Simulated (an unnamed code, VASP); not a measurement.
**Ga: VASP beside the unnamed code**

INCAR

```
PREC = Accurate
ENCUT = 520
EDIFF = 1E-7
ISMEAR = -1
SIGMA = 0.1
LREAL = False
LASPH = True
NELM = 100
ALGO = Normal
ISIF = 2
LWAVE = False
LCHARG = True
GGA = CA
LELF = True
LVHAR = True
NBANDS = 34
```

KPOINTS

```
regular mesh
0
Gamma
  11 11 10
```

POSCAR

```
Ga
1.0
    2.2755239711     -3.8391495058      0.0000000000
    2.2755239711      3.8391495058      0.0000000000
    0.0000000000      0.0000000000      4.5399479862
Ga
4
Direct
    0.8443628362      0.1556371638      0.0859373136
    0.6556371638      0.3443628362      0.5859373136
    0.1556371638      0.8443628362      0.9140626864
    0.3443628362      0.6556371638      0.4140626864
```

Input for the unnamed code:

```yaml
crystal:
  lattice:
    - [2.2755239711, -3.8391495058, 0.0]
    - [2.2755239711, 3.8391495058, 0.0]
    - [0.0, 0.0, 4.5399479862]
  atoms:
    - { symbol: Ga, position: [0.8443628362, 0.1556371638, 0.0859373136] }
    - { symbol: Ga, position: [0.6556371638, 0.3443628362, 0.5859373136] }
    - { symbol: Ga, position: [0.1556371638, 0.8443628362, 0.9140626864] }
    - { symbol: Ga, position: [0.3443628362, 0.6556371638, 0.4140626864] }
hamiltonian:
  xc: lda
  pseudopotentials:
    kind: paw
    paw:
      Ga: "pseudopotentials/Ga.paw"
basis:
  ecutwfc: 420
  fft_grid_basis: typed
kpoints:
  mp_grid: { grid: [11, 11, 10], shift: [0, 0, 0] }
magnetization:
  spin_polarized: false
scf:
  occupations: { method: fermi_dirac, width: 0.1 }
output:
  stress: true
```

Alike in both runs: task single point; functional LDA; k mesh 11 × 11 × 10; occupations fermi-dirac, width 0.1 eV; no spin polarisation.

```csv
,VASP,unnamed code
version,VASP 6.6.1,unnamed code
potentials or method,"VASP PAW LDA potentials, release 64 (Ga_d)","plane waves (420 eV) with PAW, scalar-relativistic"
plane-wave cutoff (eV),520,420
valence electrons in the cell,52,52
```

The unnamed code gave:

* pressure (GPa): -4.2
* traceless stress, the component that is largest in VASP (GPa): 0.13

What did VASP give for the same quantities?

Pressure (GPa): -4.1; traceless stress, the component that is largest in VASP (GPa): 0.11.

The unnamed code warns that its potentials were made for another functional, while VASP's fit it. LDA's correlation is that of Perdew and Zunger in VASP and of Perdew and Wang (1992) in the unnamed code.
